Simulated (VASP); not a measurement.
Crystal: SnO3.

```
CELL_PARAMETERS angstrom
3.75000 0.00000 0.00000
0.00000 3.75000 0.00000
0.00000 0.00000 3.75000
ATOMIC_POSITIONS crystal
Sn 0.00000 0.00000 0.00000
O 0.50000 0.00000 0.00000
O 0.00000 0.50000 0.00000
O 0.00000 0.00000 0.50000
```

| Property | Result |
| --- | --- |
| Program | VASP 6.6.1 |
| Task | relaxation of cell and atoms |
| Functional | PBE |
| Potentials or basis | VASP PAW PBE potentials, release 64 (Sn_d, O) |
| Cutoff | 600 eV |
| k mesh | 5 × 5 × 5 |
| Occupations | gaussian, width 0.2 eV |
| Spin | no spin polarisation |

At the start: pressure 47.6 GPa; volume 13.18 Å³/atom.

**Question.** How do energy, volume and symmetry change on relaxing?

**Answer.** Over 4 steps the energy falls by 467.0 meV/atom and the volume is 17.03 Å³/atom (+29.2 %); space group Pm-3m (No. 221, to 0.1 Å) before and after.

The path:
| step | energy change (eV) | largest force (eV/Å) | pressure (GPa) | volume (Å³) |
| --- | --- | --- | --- | --- |
| 1 | 0.0000 | 0.0000 | 47.58 | 52.73 |
| 2 | -0.4944 | 0.0000 | -16.79 | 88.61 |
| 3 | -1.8649 | 0.0000 | -1.28 | 68.73 |
| 4 | -1.8679 | 0.0000 | -0.33 | 68.14 |

Final structure:
```yaml
crystal:
  lattice:
    - [4.08443, 0.00000, 0.00000]
    - [0.00000, 4.08443, 0.00000]
    - [0.00000, 0.00000, 4.08443]
  atoms:
    - { symbol: Sn, position: [0.00000, 0.00000, 0.00000] }
    - { symbol: O, position: [0.50000, 0.00000, 0.00000] }
    - { symbol: O, position: [0.00000, 0.50000, 0.00000] }
    - { symbol: O, position: [0.00000, 0.00000, 0.50000] }
```

Caveat: the volume moved by over 15 % at a fixed basis, so the end points are rough.

Time and hardware: the PBE cell relaxation behind this (4 atoms in its input) needed 44 s of wall time on one MPI rank of Intel Xeon 8481C. Command: `mpirun -np 1 vasp_std > vasp.out`. The host was shared, so the time is rough.
